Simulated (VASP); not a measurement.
Input of a VASP 6.6.1 run:

File INCAR:

```
SYSTEM = YN
  PREC = Accurate
  ENCUT = 600
  EDIFF = 1E-6
  ISMEAR = 0
  SIGMA = 0.05
  LREAL = .False.
  LASPH = .True.
  NELM = 120
  ALGO = Normal
  ISIF = 2
  LWAVE = .False.
  LCHARG = .True.
  GGA = PE
  LELF = .True.
  LVHAR = .True.
  NBANDS = 15
  GGA_COMPAT = .False.
```

The input KPOINTS:

```
regular mesh
0
Gamma
  12 12 12
  0 0 0
```

The input POSCAR:

```
YN
1.0
    0.0000000000      2.4534130892      2.4534130892
    2.4534130892      0.0000000000      2.4534130892
    2.4534130892      2.4534130892      0.0000000000
Y N
1 1
Direct
    0.5000000000      0.5000000000      0.5000000000
    0.0163038178     -0.0163038178      0.0163038178
```

Potentials or basis: VASP PAW PBE potentials, release 64 (Y_sv, N).

Launch:

```bash
$ cat potpaw_PBE.64/Y_sv/POTCAR potpaw_PBE.64/N/POTCAR > POTCAR
$ mpirun -np 1 vasp_std > vasp.out
```

**Question.** Estimate the largest force.

**Answer.** 0.148 eV/Å.

**Question.** Predict the band gap on the k mesh.

**Answer.** 0.26 eV (least direct gap 0.61 eV).

Forces in eV/Å, atoms in the order of the input:
```
Y    0.000  0.148  0.000
N    0.000 -0.148  0.000
```

Caveat: the cell differs from its parent crystal (atom 2 (N) moved 0.08 Å along y). A k mesh can miss the band edges.

Cost: the PBE single point behind this (2 atoms in its input) took 34 s (wall time) on one MPI rank of Intel Xeon 6975P-C (Granite Rapids). The host was shared with other jobs, which can slow a run.
